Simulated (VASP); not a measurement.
# BAs (P6_3/mmc) in VASP: notebook

The runs below take BAs through single point, relaxation of cell and atoms, with r2SCAN.

Program: VASP 6.6.1. These are calculated values, not measurements. Logs are shortened: lines on timing, memory, paths and dates and some standing lists are left out, and cuts for length are marked.

## Step 1: The cell of the first run

Symmetry: P6_3/mmc, No. 194, hexagonal system. Conventional cell: a = 3.366 Å, b = 3.366 Å, c = 8.473 Å, α = 90.00°, β = 90.00°, γ = 120.00°. B (site symmetry -6m2) has 3 As at 1.94 Å within 2.6 Å. Within 2.6 Å of As (site symmetry -6m2) lie 3 B at 1.94 Å.

## Step 2: Single point, r2SCAN

POSCAR

```
BAs
1.0
    3.3657890960      0.0000000000      0.0000000000
   -1.6828945480      2.9148588609      0.0000000000
    0.0000000000      0.0000000000      8.4730955965
B As
2 2
Direct
    0.3333333333      0.6666666667      0.2500000000
    0.6666666667      0.3333333333      0.7500000000
    0.3333333333      0.6666666667      0.7500000000
    0.6666666667      0.3333333333      0.2500000000
```

INCAR.step1

```
PREC = Accurate
ENCUT = 520
ISMEAR = 0
SIGMA = 0.1
LREAL = F
LASPH = T
NELM = 60
NBANDS = 16
GGA = PE
ALGO = Normal
EDIFF = 1E-4
LWAVE = T
LCHARG = F
```

INCAR.step2

```
PREC = Accurate
ENCUT = 520
EDIFF = 1E-6
ISMEAR = 0
SIGMA = 0.1
LREAL = F
LASPH = T
NELM = 60
ALGO = Normal
ISIF = 2
LWAVE = F
LCHARG = T
METAGGA = R2SCAN
LMIXTAU = T
LELF = T
LVHAR = T
NBANDS = 16
ISTART = 1
```

KPOINTS

```
Automatic mesh
0
Gamma
  6 6 4
```

Potentials or basis: VASP PAW PBE potentials, release 64 (B, As).

Launch:

```sh
cat potpaw_PBE.64/B/POTCAR potpaw_PBE.64/As/POTCAR > POTCAR
cp INCAR.step1 INCAR
mpirun -np 1 vasp_std > vasp.out
cp INCAR.step2 INCAR
mpirun -np 1 vasp_std > vasp.out
```

OUTCAR:

```text
PREC = Accurate
   ENCUT = 520
   EDIFF = 1E-6
   ISMEAR = 0
   LREAL = F
   LASPH = T
   NELM = 60
   ISIF = 2
   METAGGA = R2SCAN
   ISTART = 1

 ion  position               nearest neighbor table
   1  0.333  0.667  0.250-   4 1.94   4 1.94   4 1.94
   2  0.667  0.333  0.750-   3 1.94   3 1.94   3 1.94
   3  0.333  0.667  0.750-   2 1.94   2 1.94   2 1.94
   4  0.667  0.333  0.250-   1 1.94   1 1.94   1 1.94

  LATTYP: Found a hexagonal cell.
 ALAT       =     3.3657890960
 C/A-ratio  =     2.5174172697

  Lattice vectors:

 A1 = (   3.3657890960,   0.0000000000,   0.0000000000)
 A2 = (  -1.6828945480,   2.9148588609,   0.0000000000)
 A3 = (   0.0000000000,   0.0000000000,   8.4730955965)

Analysis of symmetry for initial positions (statically):
=====================================================================
 Subroutine PRICEL returns:
 Original cell was already a primitive cell.

 Routine SETGRP: Setting up the symmetry group for a
 hexagonal supercell.

 Subroutine GETGRP returns: Found 24 space group operations
 (whereof 12 operations were pure point group operations)
 out of a pool of 24 trial point group operations.

The static configuration has the point symmetry D_3d.
 The point group associated with its full space group is D_6h.

Analysis of symmetry for dynamics (positions and initial velocities):
=====================================================================
 Subroutine PRICEL returns:
 Original cell was already a primitive cell.

 Routine SETGRP: Setting up the symmetry group for a
 hexagonal supercell.

 Subroutine GETGRP returns: Found 24 space group operations
 (whereof 12 operations were pure point group operations)
 out of a pool of 24 trial point group operations.

The dynamic configuration has the point symmetry D_3d.
 The point group associated with its full space group is D_6h.

 Subroutine INISYM returns: Found 24 space group operations
 (whereof 12 operations are pure point group operations),
 and found     1 'primitive' translations

----------------------------------------------------------------------------------------

                                     Primitive cell

  volume of cell :      83.1278

  direct lattice vectors                    reciprocal lattice vectors
     3.365789096  0.000000000  0.000000000     0.297107148  0.171534892  0.000000000
    -1.682894548  2.914858861  0.000000000     0.000000000  0.343069784  0.000000000
     0.000000000  0.000000000  8.473095597     0.000000000  0.000000000  0.118020621

  length of vectors
     3.365789096  3.365789096  8.473095597     0.343069784  0.343069784  0.118020621

  position of ions in fractional coordinates (direct lattice)
     0.333333333  0.666666667  0.250000000
     0.666666667  0.333333333  0.750000000
     0.333333333  0.666666667  0.750000000
     0.666666667  0.333333333  0.250000000

  ion indices of the primitive-cell ions
   primitive index   ion index
                 1           1
                 2           2
                 3           3
                 4           4

----------------------------------------------------------------------------------------

 KPOINTS: Automatic mesh

Automatic generation of k-mesh.
 Grid dimensions read from file:
 generate k-points for:    6    6    4

 Generating k-lattice:

  Cartesian coordinates                     Fractional coordinates (reciprocal lattice)
     0.049517858  0.028589149  0.000000000     0.166666667  0.000000000  0.000000000
     0.000000000  0.057178297  0.000000000     0.000000000  0.166666667  0.000000000
     0.000000000  0.000000000  0.029505155     0.000000000  0.000000000  0.250000000

  Length of vectors
     0.057178297  0.057178297  0.029505155

  Shift w.r.t. Gamma in fractional coordinates (k-lattice)
     0.000000000  0.000000000  0.000000000

 Subroutine IBZKPT returns following result:
 ===========================================

 Found     21 irreducible k-points:

 Following reciprocal coordinates:
            Coordinates               Weight
  0.000000  0.000000  0.000000      1.000000
  0.166667  0.000000  0.000000      6.000000
  0.333333  0.000000  0.000000      6.000000
  0.500000  0.000000  0.000000      3.000000
  0.166667  0.166667  0.000000      6.000000
  0.333333  0.166667  0.000000     12.000000
[... 13 lines left out ...]
  0.333333  0.166667  0.500000     12.000000
  0.333333  0.333333  0.500000      2.000000
   k-points           NKPTS =     21   k-points in BZ     NKDIM =     21   number of bands    NBANDS=     16
   number of dos      NEDOS =    301   number of ions     NIONS =      4
   total plane-waves  NPLWV =  50176
   dimension x,y,z NGX =    28 NGY =   28 NGZ =   64
   dimension x,y,z NGXF=    56 NGYF=   56 NGZF=  128
   ions per type =               2   2
   NGX,Y,Z   is equivalent  to a cutoff of  13.83, 13.83, 12.56 a.u.
   NGXF,Y,Z  is equivalent  to a cutoff of  27.66, 27.66, 25.11 a.u.
 SYSTEM =  unknown system
   PREC   = accura    normal or accurate (medium, high low for compatibility)
   ISTART =      1    job   : 0-new  1-cont  2-samecut
   ICHARG =      0    charge: 1-file 2-atom 10-const
   ISPIN  =      1    spin polarized calculation?
   LNONCOLLINEAR =      F non collinear calculations
   LSORBIT =      F    spin-orbit coupling
   LASPH  =      T    aspherical Exc in radial PAW
   ENCUT  =  520.0 eV  38.22 Ry    6.18 a.u.   6.26  6.26 15.75*2*pi/ulx,y,z
   NELM   =     60;   NELMIN=  2; NELMDL=  0     # of ELM steps
   EDIFF  = 0.1E-05   stopping-criterion for ELM
   LREAL  =      F    real-space projection
   EDIFFG = 0.1E-04   stopping-criterion for IOM
   NSW    =      0    number of steps for IOM
   IBRION =     -1    ionic relax: 0-MD 1-quasi-New 2-CG
   NFREE  =      0    steps in history (QN), initial steepest desc. (CG)
   ISIF   =      2    stress and relaxation
   ISYM   =      2    0-nonsym 1-usesym 2-fastsym
   POTIM  = 0.5000    time-step for ionic-motion
   TEBEG  =    0.0;   TEEND  =   0.0 temperature during run
   PSTRESS=    0.0 pullay stress
   NELECT =      16.0000    total number of electrons
   NUPDOWN=      -1.0000    fix difference up-down
   EMIN   =  10.00;   EMAX   =-10.00  energy-range for DOS
   EFERMI =   0.00;   METHOD = LEGACY
   ISMEAR =     0;   SIGMA  =   0.10  broadening in eV -4-tet -1-fermi 0-gaus
   EFERMI_NEDOS =   21; number of points for ismear=-14 and -15
   IALGO  =     38    algorithm
   IMIX   =      4    mixing-type and parameters
     AMIX     =   0.40;   BMIX     =  1.00
     AMIX_MAG =   1.60;   BMIX_MAG =  1.00
  volume/ion in A,a.u.               =      20.78       140.24
  Fermi-wavevector in a.u.,A,eV,Ry     =   0.945219  1.786206 12.155986  0.893440
  Thomas-Fermi vector in A             =   2.073100
   LORBIT       =      0    0 simple, 1 ext, 2 COOP (PROOUT), +10 PAW based schemes
   METAGGA = R2SCAN    functional components
   LHFCALC =     F    Hartree Fock is set to
   AEXX    =    0.0000 exact exchange contribution
   IVDW    =     0    specifies the selected vdW correction
   LEPSILON=     F    determine dielectric tensor
   LRPA    =     F    only Hartree local field effects (RPA)
 non-spin polarized calculation
 Gauss-broadening in eV      SIGMA  =   0.10
  energy-cutoff  :      520.00
  volume of cell :       83.13
 maximum number of plane-waves:      2255
 NGX is ok and might be reduce to    28

 number of electron      16.0000000 magnetization

 Free energy of the ion-electron system (eV)
  ---------------------------------------------------
  ext. energy  EPLUGINS =         0.00000000
  ---------------------------------------------------
  free energy    TOTEN  =       -42.88205587 eV

  energy without entropy =      -42.88205587  energy(sigma->0) =      -42.88205587

 E-fermi :   2.3225     XC(G=0):  -8.8098

 val. band max:        1.8624309188   @ k =   0.3333   0.3333   0.5000
 cond. band min:       2.8106241761   @ k =   0.3333   0.3333   0.5000
 fundamental gap:      0.9481932573
 Fermi energy:         2.3225171768

 k-point     1 :       0.0000    0.0000    0.0000
  band No.  band energies     occupation
      1     -12.7356      2.00000
      2     -12.5929      2.00000
      3      -2.9370      2.00000
      4      -1.5141      2.00000
      5       0.2989      2.00000
      6       0.2989      2.00000
[... 8 lines left out ...]
     15       7.1185      0.00000
     16      10.0914      0.00000

 k-point     2 :       0.1667    0.0000    0.0000
  band No.  band energies     occupation
      1     -12.3232      2.00000
      2     -12.1839      2.00000
      3      -2.4675      2.00000
      4      -1.8379      2.00000
      5      -1.7577      2.00000
      6      -1.0615      2.00000
[... 8 lines left out ...]
     15       8.7598      0.00000
     16       8.9791      0.00000

 k-point     3 :       0.3333    0.0000    0.0000
  band No.  band energies     occupation
      1     -11.1645      2.00000
      2     -11.0394      2.00000
      3      -5.0534      2.00000
      4      -4.9543      2.00000
      5      -1.5090      2.00000
      6      -1.4483      2.00000
[... 8 lines left out ...]
     15      11.2420      0.00000
     16      12.2557      0.00000

 k-point     4 :       0.5000    0.0000    0.0000
  band No.  band energies     occupation
      1     -10.0781      2.00000
      2      -9.9996      2.00000
      3      -6.8684      2.00000
      4      -6.7908      2.00000
      5      -1.9208      2.00000
      6      -1.8586      2.00000
[... 8 lines left out ...]
     15      11.0427      0.00000
     16      12.9964      0.00000
[... 267 lines left out ...]
 k-point    19 :       0.1667    0.1667    0.5000
  band No.  band energies     occupation
      1     -11.4657      2.00000
      2     -11.4657      2.00000
      3      -3.8608      2.00000
      4      -3.8608      2.00000
      5      -1.9435      2.00000
      6      -1.9435      2.00000
[... 8 lines left out ...]
     15       9.0155      0.00000
     16       9.0155      0.00000

 k-point    20 :       0.3333    0.1667    0.5000
  band No.  band energies     occupation
      1     -10.1623      2.00000
      2     -10.1623      2.00000
      3      -6.1652      2.00000
      4      -6.1652      2.00000
      5      -3.1017      2.00000
      6      -3.1017      2.00000
[... 8 lines left out ...]
     15      10.9286      0.00000
     16      10.9286      0.00000

 k-point    21 :       0.3333    0.3333    0.5000
  band No.  band energies     occupation
      1      -9.4743      2.00000
      2      -9.4743      2.00000
      3      -6.5327      2.00000
      4      -6.5327      2.00000
      5      -4.4121      2.00000
      6      -4.4121      2.00000
[... 8 lines left out ...]
     15      11.6981      0.00000
     16      11.6981      0.00000

------------------------ aborting loop because EDIFF is reached ----------------------------------------

  FORCE on cell =-STRESS in cart. coord.  units (eV):
  Direction    XX          YY          ZZ          XY          YZ          ZX
  --------------------------------------------------------------------------------------
  -------------------------------------------------------------------------------------
  Total        0.2043271      0.2043271      0.0411728      0.0000000     -0.0000000      0.0000000
  in kB        3.9381289      3.9381289      0.7935504      0.0000000     -0.0000000      0.0000000
  external PRESSURE =       2.8899360 kB  Pullay stress =       0.0000000 kB

 VOLUME and BASIS-vectors are now :
 -----------------------------------------------------------------------------
  energy-cutoff  :      520.00
  volume of cell :       83.13
      direct lattice vectors                 reciprocal lattice vectors
     3.365789096  0.000000000  0.000000000     0.297107148  0.171534892  0.000000000
    -1.682894548  2.914858861  0.000000000     0.000000000  0.343069784  0.000000000
     0.000000000  0.000000000  8.473095597     0.000000000  0.000000000  0.118020621

 POSITION                                       TOTAL-FORCE (eV/Angst)
 -----------------------------------------------------------------------------------
     -0.00000      1.94324      2.11827        -0.000000     -0.000000      0.000000
      1.68289      0.97162      6.35482         0.000000      0.000000      0.000000
     -0.00000      1.94324      6.35482         0.000000     -0.000000      0.000000
      1.68289      0.97162      2.11827        -0.000000      0.000000      0.000000
 -----------------------------------------------------------------------------------
    total drift:                               -0.000000      0.000000     -0.000000

  FREE ENERGIE OF THE ION-ELECTRON SYSTEM (eV)
  ---------------------------------------------------
  free  energy   TOTEN  =       -42.8820558714 eV

  energy  without entropy=      -42.8820558714  energy(sigma->0) =      -42.88205587
```

Wall time 4 min (1 thread of Intel Xeon Platinum 8175M at 2.50GHz (Skylake/Cascade Lake), shared host); peak memory 0.23 GiB.

Results:

- Free energy: -42.8821 eV
- Pressure: 0.3 GPa
- Band gap on the k mesh: 0.95 eV

Caveat: the PAW data sets were made with another functional, which shifts forces and pressure a little.

## Step 3: Single point, r2SCAN

This run uses another cell than the first one, of 21.31 Å³/atom.

POSCAR

```
BAs
1.0
    3.3658164764      0.0000000000      0.0000000000
   -1.6829082382      2.9148825731      0.0000000000
    0.0000000000      0.0000000000      8.6890772817
B As
2 2
Direct
    0.3333333333      0.6666666667      0.2500000000
    0.6666666667      0.3333333333      0.7500000000
    0.3333333333      0.6666666667      0.7500000000
    0.6666666667      0.3333333333      0.2500000000
```

INCAR.step1

```
SYSTEM = BAs
  PREC = Accurate
  ENCUT = 520
  ISMEAR = 0
  SIGMA = 0.02
  LREAL = .FALSE.
  LASPH = .TRUE.
  NELM = 60
  NBANDS = 16
  GGA = PE
  ALGO = Normal
  EDIFF = 1E-4
  LWAVE = .TRUE.
  LCHARG = .FALSE.
```

INCAR.step2

```
SYSTEM = BAs
  PREC = Accurate
  ENCUT = 520
  EDIFF = 1E-7
  ISMEAR = 0
  SIGMA = 0.02
  LREAL = .FALSE.
  LASPH = .TRUE.
  NELM = 60
  ALGO = Normal
  ISIF = 2
  LWAVE = .FALSE.
  LCHARG = .TRUE.
  METAGGA = R2SCAN
  LMIXTAU = .TRUE.
  LELF = .TRUE.
  LVHAR = .TRUE.
  NBANDS = 16
  ISTART = 1
```

KPOINTS

```
regular mesh
0
G
  12 12 4
  0 0 0
```

Potentials or basis: VASP PAW PBE potentials, release 64 (B, As).

Launch:

```sh
cat potpaw_PBE.64/B/POTCAR potpaw_PBE.64/As/POTCAR > POTCAR
cp INCAR.step1 INCAR
mpirun -np 1 vasp_std > vasp.out
cp INCAR.step2 INCAR
mpirun -np 1 vasp_std > vasp.out
```

OUTCAR:

```text
SYSTEM = BAs
   PREC = Accurate
   ENCUT = 520
   EDIFF = 1E-7
   ISMEAR = 0
   LREAL = .FALSE.
   LASPH = .TRUE.
   NELM = 60
   ISIF = 2
   METAGGA = R2SCAN
   ISTART = 1

 ion  position               nearest neighbor table
   1  0.333  0.667  0.250-   4 1.94   4 1.94   4 1.94
   2  0.667  0.333  0.750-   3 1.94   3 1.94   3 1.94
   3  0.333  0.667  0.750-   2 1.94   2 1.94   2 1.94
   4  0.667  0.333  0.250-   1 1.94   1 1.94   1 1.94

  LATTYP: Found a hexagonal cell.
 ALAT       =     3.3658164764
 C/A-ratio  =     2.5815659715

  Lattice vectors:

 A1 = (   3.3658164764,   0.0000000000,   0.0000000000)
 A2 = (  -1.6829082382,   2.9148825731,   0.0000000000)
 A3 = (   0.0000000000,   0.0000000000,   8.6890772817)

Analysis of symmetry for initial positions (statically):
=====================================================================
 Subroutine PRICEL returns:
 Original cell was already a primitive cell.

 Routine SETGRP: Setting up the symmetry group for a
 hexagonal supercell.

 Subroutine GETGRP returns: Found 24 space group operations
 (whereof 12 operations were pure point group operations)
[... 175 lines left out ...]
 fundamental gap:      0.9529909297
 Fermi energy:         1.7931865074

 k-point     1 :       0.0000    0.0000    0.0000
  band No.  band energies     occupation
      1     -12.8959      2.00000
      2     -12.7815      2.00000
      3      -3.0307      2.00000
      4      -1.7926      2.00000
      5       0.1308      2.00000
      6       0.1308      2.00000
[... 433 lines left out ...]
      3      -5.2057      2.00000
      4      -5.1500      2.00000
      5      -1.6689      2.00000
      6      -1.6352      2.00000
[... 8 lines left out ...]
     15      11.3731      0.00000
     16      12.1034      0.00000

 [... further k-points ...]

------------------------ aborting loop because EDIFF is reached ----------------------------------------

  FORCE on cell =-STRESS in cart. coord.  units (eV):
  Direction    XX          YY          ZZ          XY          YZ          ZX
  --------------------------------------------------------------------------------------
  -------------------------------------------------------------------------------------
  Total        0.1914845      0.1914845      0.0046417     -0.0000000      0.0000000      0.0000000
  in kB        3.5988114      3.5988114      0.0872371     -0.0000000      0.0000000      0.0000000
  external PRESSURE =       2.4282866 kB  Pullay stress =       0.0000000 kB

 VOLUME and BASIS-vectors are now :
 -----------------------------------------------------------------------------
  energy-cutoff  :      520.00
  volume of cell :       85.25
      direct lattice vectors                 reciprocal lattice vectors
     3.365816476  0.000000000  0.000000000     0.297104731  0.171533497  0.000000000
    -1.682908238  2.914882573  0.000000000     0.000000000  0.343066993  0.000000000
     0.000000000  0.000000000  8.689077282     0.000000000  0.000000000  0.115087019

 POSITION                                       TOTAL-FORCE (eV/Angst)
 -----------------------------------------------------------------------------------
     -0.00000      1.94326      2.17227        -0.000000     -0.000000      0.000000
      1.68291      0.97163      6.51681         0.000000      0.000000      0.000000
     -0.00000      1.94326      6.51681         0.000000      0.000000      0.000000
      1.68291      0.97163      2.17227        -0.000000     -0.000000      0.000000
 -----------------------------------------------------------------------------------
    total drift:                               -0.000000      0.000000      0.000000

  FREE ENERGIE OF THE ION-ELECTRON SYSTEM (eV)
  ---------------------------------------------------
  free  energy   TOTEN  =       -42.8934470718 eV

  energy  without entropy=      -42.8934470718  energy(sigma->0) =      -42.89344707
```

OSZICAR.step1:

```text
N       E                     dE             d eps       ncg     rms          rms(c)
DAV:   1     0.528301101799E+02    0.52830E+02   -0.61148E+03  1824   0.815E+02
DAV:   2    -0.187064580904E+02   -0.71537E+02   -0.65275E+02  2560   0.142E+02
DAV:   3    -0.226310162416E+02   -0.39246E+01   -0.39002E+01  2496   0.356E+01
DAV:   4    -0.226683562660E+02   -0.37340E-01   -0.37323E-01  2272   0.393E+00
DAV:   5    -0.226688917173E+02   -0.53545E-03   -0.53538E-03  2488   0.448E-01    0.712E+00
DAV:   6    -0.214064605892E+02    0.12624E+01   -0.17984E+00  2304   0.772E+00    0.352E+00
DAV:   7    -0.212904778009E+02    0.11598E+00   -0.33073E-01  2448   0.293E+00    0.162E+00
DAV:   8    -0.212569878157E+02    0.33490E-01   -0.85281E-02  2400   0.142E+00    0.298E-01
DAV:   9    -0.212584803531E+02   -0.14925E-02   -0.30857E-03  2272   0.307E-01    0.161E-01
DAV:  10    -0.212596954473E+02   -0.12151E-02   -0.14357E-03  1936   0.195E-01    0.519E-02
DAV:  11    -0.212597756242E+02   -0.80177E-04   -0.73892E-05  2248   0.517E-02
   1 F= -.21259776E+02 E0= -.21259776E+02  d E =-.431521E-17
```

Wall time 9.9 min (1 thread of Intel Xeon Platinum 8175M at 2.50GHz (Skylake/Cascade Lake), shared host); peak memory 0.27 GiB.

What came out:

* Free energy: -42.8934 eV
* Pressure: 0.2 GPa
* Band gap on the k mesh: 0.95 eV

Caveat: the PAW data sets were made with another functional, which shifts forces and pressure a little. A k mesh can miss the band edges.

(Part 1 of 2 ends here.)
